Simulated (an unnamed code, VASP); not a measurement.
One calculation of Zn3BH3, two programs

```
CELL_PARAMETERS angstrom
3.91265 0.00000 0.00000
-1.95633 3.38846 0.00000
0.00000 0.00000 6.76619
ATOMIC_POSITIONS crystal
Zn 0.33333 0.66667 0.22490
Zn 0.33333 0.66667 0.77510
Zn 0.33333 0.66667 0.50000
B 0.33333 0.66667 0.00000
H 0.66667 0.33333 0.73510
H 0.66667 0.33333 0.26490
H 0.00000 0.00000 0.50000
```

Alike in both runs: task single point; functional PBE; k mesh 6 × 6 × 4; occupations gaussian, width 0.1 eV; no spin polarisation.

|  | VASP | unnamed code |
| --- | --- | --- |
| version | VASP 6.6.1 | unnamed code |
| potentials or method | VASP PAW PBE potentials, release 64 (Zn, B, H) | scalar-relativistic, plane waves, PAW |
| plane-wave cutoff (eV) | 500 | 420 |
| valence electrons in the cell | 42 | 42 |

```tsv
	VASP	unnamed code	unnamed code less VASP
gap on the k mesh at the Fermi level (eV)	none	none	-
rms of the force components (eV/Å)	1.563	1.447	-0.1161
```

Atom by atom the forces differ by 0.116 eV/Å (rms over components). A gap of «none» marks a metal or a gap that the smearing closes.

Cost of the runs:

|  | VASP | unnamed code |
| --- | --- | --- |
| wall time | not given | 3.8 s |
| run on | 1 core | 1 thread |
| processor | Intel Xeon 8259CL | Intel Xeon Platinum 8581C (Emerald Rapids) |
| launch command | `mpirun -np 1 vasp_std > vasp.out` | `dft run input.yaml --threads 1 --pin off --max-ram 2560MiB --backend cpu --events-out ev --progress --plain --runs-dir out` |

Each time is that of a single run on a shared host, so it is rough. A time includes anything else that the run computed. The unnamed code was a development build. These times show the scale of the cost.
